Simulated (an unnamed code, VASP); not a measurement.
YTaP: VASP beside the unnamed code

```
CELL_PARAMETERS angstrom
3.58680 0.00000 0.00000
0.00000 3.58680 0.00000
0.00000 0.00000 9.08050
ATOMIC_POSITIONS crystal
Y 0.00000 0.50000 0.90000
Y 0.50000 0.00000 0.10000
Ta 0.00000 0.50000 0.33500
Ta 0.50000 0.00000 0.66500
P 0.00000 0.50000 0.61700
P 0.50000 0.00000 0.38300
```

Alike in both runs: task single point; functional r2SCAN; k mesh 5 × 5 × 2; occupations gaussian, width 0.0157 eV; no spin polarisation; Hubbard terms Y d U = 1.0 eV.

```csv
,VASP,unnamed code
version,VASP 6.6.1,unnamed code
potentials or method,"VASP PAW PBE potentials, release 64 (Y_sv, Ta_sv_GW, P)",PAW plane waves
plane-wave cutoff (eV),550,500
valence electrons in the cell,58,58
```

|  | VASP | unnamed code | unnamed code less VASP |
| --- | --- | --- | --- |
| gap on the k mesh at the Fermi level (eV) | none | none | - |
| pressure (GPa) | 7.0 | 6.5 | -0.52 |
| traceless stress, the component that is largest in VASP (GPa) | 8.02 | 7.78 | -0.246 |
| rms of the force components (eV/Å) | 0.526 | 0.496 | -0.0297 |

VASP's potentials were made for PBE, not for r2SCAN. The programs project onto different local orbitals, so the same U acts differently, and such runs can settle in different states. Atom by atom the forces differ by 0.034 eV/Å (rms over components). A gap of «none» marks a metal or a gap that the smearing closes. The unnamed code's warnings: filled band counts differ across k points.

Neither program's run includes spin-orbit coupling.

Time and hardware:

- unnamed code: 12 s of wall time on 1 thread of an Arm Neoverse V2, started by `dft run input.yaml --threads 1 --pin off --max-ram 2560MiB --backend cpu --events-out ev --progress --plain --runs-dir out`.

Each run was timed once on a host shared with other jobs, which can slow it. A time includes anything else that the run computed. The unnamed code was a development build.
